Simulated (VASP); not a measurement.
Write the native input for VASP 6.6.1 that does the following.

* Task: single point
* Functional: PBE0
* Potentials or basis: VASP PAW PBE potentials, release 64 (Si, C)
* Cutoff: 520 eV
* k mesh: 2 × 2 × 2
* Occupations: gaussian, width 0.01 eV
* Spin: no spin polarisation
* Dipole correction: no
* Grid for exact exchange (PRECFOCK): Normal
* Further INCAR settings: ALGO = Normal; EDIFF = 1e-06; NBANDS = 26
* Share of exact exchange: 0.25

Crystal: SiC.

```
Si C
1.0
     4.36000    0.00000    0.00000
     0.00000    4.36000    0.00000
     0.00000    0.00000    4.36000
Si C
4 4
Direct
  0.00000 0.00000 0.00000
  0.00000 0.50000 0.50000
  0.50000 0.00000 0.50000
  0.50000 0.50000 0.00000
  0.25000 0.25000 0.25000
  0.25000 0.75000 0.75000
  0.75000 0.25000 0.75000
  0.75000 0.75000 0.25000
```

One way to write it, as run:

POSCAR

```
SiC
1.0
    4.3600000000      0.0000000000      0.0000000000
    0.0000000000      4.3600000000      0.0000000000
    0.0000000000      0.0000000000      4.3600000000
Si C
4 4
Direct
    0.0000000000      0.0000000000      0.0000000000
    0.0000000000      0.5000000000      0.5000000000
    0.5000000000      0.0000000000      0.5000000000
    0.5000000000      0.5000000000      0.0000000000
    0.2500000000      0.2500000000      0.2500000000
    0.2500000000      0.7500000000      0.7500000000
    0.7500000000      0.2500000000      0.7500000000
    0.7500000000      0.7500000000      0.2500000000
```

INCAR.step1

```
ALGO     = Normal         # electronic algorithm
EDIFF    = 1E-5           # SCF threshold, eV
ENCUT    = 520            # plane-wave cutoff, eV
GGA      = PE             # functional
GGA_COMPAT= False        
ISIF     = 2              # what is computed and relaxed
ISMEAR   = 0              # smearing method
LASPH    = True           # aspherical terms in the spheres
LCHARG   = False          # write CHGCAR
LREAL    = False          # projectors in reciprocal space
LWAVE    = True           # write WAVECAR
NBANDS   = 26             # bands
NELM     = 120            # most SCF steps
PREC     = Accurate       # precision mode
SIGMA    = 0.01           # smearing width, eV
```

INCAR.step2

```
AEXX     = 0.25           # exact-exchange fraction
ALGO     = Normal         # electronic algorithm
EDIFF    = 1E-6           # SCF threshold, eV
ENCUT    = 520            # plane-wave cutoff, eV
GGA      = PE             # functional
GGA_COMPAT= False        
ISIF     = 2              # what is computed and relaxed
ISMEAR   = 0              # smearing method
ISTART   = 1            
LASPH    = True           # aspherical terms in the spheres
LCHARG   = False          # write CHGCAR
LHFCALC  = True           # exact exchange
LREAL    = False          # projectors in reciprocal space
LWAVE    = False          # write WAVECAR
NBANDS   = 26             # bands
NELM     = 120            # most SCF steps
PREC     = Accurate       # precision mode
PRECFOCK = Normal       
SIGMA    = 0.01           # smearing width, eV
```

KPOINTS

```
k-points
0
Gamma
  2 2 2
```

Potentials or basis: VASP PAW PBE potentials, release 64 (Si, C).

Run with:

```bash
$ cat potpaw_PBE.64/Si/POTCAR potpaw_PBE.64/C/POTCAR > POTCAR
$ cp INCAR.step1 INCAR
$ mpirun -np 1 vasp_std > vasp.out
$ cp INCAR.step2 INCAR
$ mpirun -np 1 vasp_std > vasp.out
```

Results of the run:

* Pressure: -2.2 GPa
* Band gap on the k mesh: 3.06 eV

Caveat: the k points lie up to 0.72 Å⁻¹ apart; the PAW data sets were made with another functional, which shifts forces and pressure a little.

Run time: 3.3 min on 1 thread of Intel Xeon 8481C (shared host), peak memory 0.18 GiB.
